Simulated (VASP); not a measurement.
Input of a VASP 6.6.1 run:

File INCAR:

```
PREC = Accurate
ENCUT = 600
EDIFF = 1E-8
ISMEAR = 0
SIGMA = 0.01
LREAL = False
LASPH = True
NELM = 120
ALGO = Normal
ISIF = 2
LWAVE = False
LCHARG = False
GGA = PE
NBANDS = 16
IBRION = 8
NSW = 1
LEPSILON = True
GGA_COMPAT = False
```

Contents of KPOINTS:

```
Automatic mesh
0
Gamma
  8 8 8
```

POSCAR

```
GaN
1.0
    0.0000000000      2.2742385013      2.2742385013
    2.2742385013      0.0000000000      2.2742385013
    2.2742385013      2.2742385013      0.0000000000
Ga N
1 1
Direct
    0.0000000000      0.0000000000      0.0000000000
    0.2500000000      0.2500000000      0.2500000000
```

Potentials or basis: VASP PAW PBE potentials, release 64 (Ga_d, N).

Command:

```sh
$ cat potpaw_PBE.64/Ga_d/POTCAR potpaw_PBE.64/N/POTCAR > POTCAR
$ mpirun -np 1 vasp_std > vasp.out
```

**Question.** Estimate the electronic dielectric tensor (diagonal).

**Answer.** 6.50.

**Question.** Predict the Born charges (mean of the diagonal).

**Answer.** Ga +2.69; N -2.69 e.

**Question.** Predict the highest phonon frequency at Γ, LO-TO splitting left out.

**Answer.** 513 cm⁻¹.

Born effective charge tensors (e):
atom 1, Ga
```
2.69 0.00 0.00
0.00 2.69 0.00
0.00 0.00 2.69
```
atom 2, N
```
-2.69  0.00  0.00
 0.00 -2.69  0.00
 0.00  0.00 -2.69
```

Time and hardware: the PBE phonon run behind this took 13 min of wall time on one MPI rank of virtual AMD Turin. The host was shared, so the time is rough.
